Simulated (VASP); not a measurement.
Here is a VASP 6.6.1 calculation.

File INCAR:

```
  PREC = Accurate
  ENCUT = 500
  EDIFF = 1E-6
  ISMEAR = -1
  SIGMA = 0.15
  LREAL = F
  LASPH = T
  NELM = 200
  ALGO = Normal
  ISIF = 2
  LWAVE = F
  LCHARG = F
  ISPIN = 2
  MAGMOM = 3 4
  LORBIT = 11
  LMAXMIX = 4
  GGA = PE
  NBANDS = 22
  GGA_COMPAT = F
```

Contents of KPOINTS:

```
Automatic mesh
0
Gamma
  3 3 2
  0 0 0.5
```

File POSCAR:

```
TaCr
1.0
    2.8225100000      0.1551620000      0.0057750000
   -1.2768810000      2.4947070000     -0.0972070000
    0.0094310000     -0.1778500000      4.6850150000
Ta Cr
1 1
Direct
    1.0184580000      0.7667120000      0.9673020000
    1.2356620000      1.2646100000      1.3943210000
```

Potentials or basis: VASP PAW PBE potentials, release 64 (Ta_pv, Cr_pv).

Launch:

```sh
$ cat potpaw_PBE.64/Ta_pv/POTCAR potpaw_PBE.64/Cr_pv/POTCAR > POTCAR
$ mpirun -np 1 vasp_std > vasp.out
```

Question: What does it give for the net moment?

Answer: 1.04 μB per cell.

Question: Predict the pressure.

Answer: -1.5 GPa.

Question: Estimate the largest force.

Answer: 2.726 eV/Å.

Forces on the atoms (eV/Å):
```
Ta  -0.523 -0.910 -2.515
Cr   0.523  0.910  2.515
```

Caveat: the k points lie up to 0.82 Å⁻¹ apart; an empty level that is flat over the whole mesh marks a ghost state of the potentials, not a band; forces of over 1 eV/Å act on the atoms, so gaps and moduli don't describe the material at rest.

Run time: the PBE single point behind this (2 atoms in its input) took 19 s (wall time) on one MPI rank of AMD EPYC 7R43 (Zen 3). The machine was shared, so the time is rough.
